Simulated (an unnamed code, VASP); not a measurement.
**Two plane-wave programs on Ge**

```
Ge
1.0
     1.39715   -2.60052   -0.11377
     1.39715    2.60052    0.11377
     0.00000    0.11805    2.69823
Ge
1
Direct
  0.50000 0.50000 0.00000
```

Change from the starting cell: strain +0.0875 x Voigt [0, 0, 0, 1, 0, 0], atoms carried along.

Alike in both runs: task single point; functional r2SCAN; k mesh 20 × 20 × 18; occupations gaussian, width 0.15 eV; no spin polarisation.

|  | VASP | unnamed code |
| --- | --- | --- |
| version | VASP 6.6.1 | unnamed code |
| potentials or method | VASP PAW PBE potentials, release 64 (Ge_d) | scalar-relativistic, plane waves, PAW |
| plane-wave cutoff (eV) | 550 | 500 |
| valence electrons in the cell | 14 | 14 |

VASP gave:

| Quantity | Value |
| --- | --- |
| gap on the k mesh at the Fermi level (eV) | none |
| pressure (GPa) | -3.0 |
| traceless stress, the component that is largest in VASP (GPa) | -3.75 |

Q: Estimate the unnamed code's values.

A: gap on the k mesh at the Fermi level (eV): none; pressure (GPa): -2.8; traceless stress, the component that is largest in VASP (GPa): -3.75.

VASP's potentials were made for PBE, not for r2SCAN. A gap of «none» marks a metal or a gap that the smearing closes. With one functional, cell and mesh, what is left measures potentials, basis and numerics.

Cost of the runs:

- unnamed code: 49 s of wall time on 1 thread of an Intel Xeon Platinum 8259CL (Skylake/Cascade Lake), started by `dft run input.yaml --threads 1 --pin off --max-ram 2560MiB --backend cpu --events-out ev --progress --plain --runs-dir out`.

Each time is that of a single run on a host shared with other jobs, which can slow it. A run may also have computed things that aren't shown. The unnamed code was a development build.
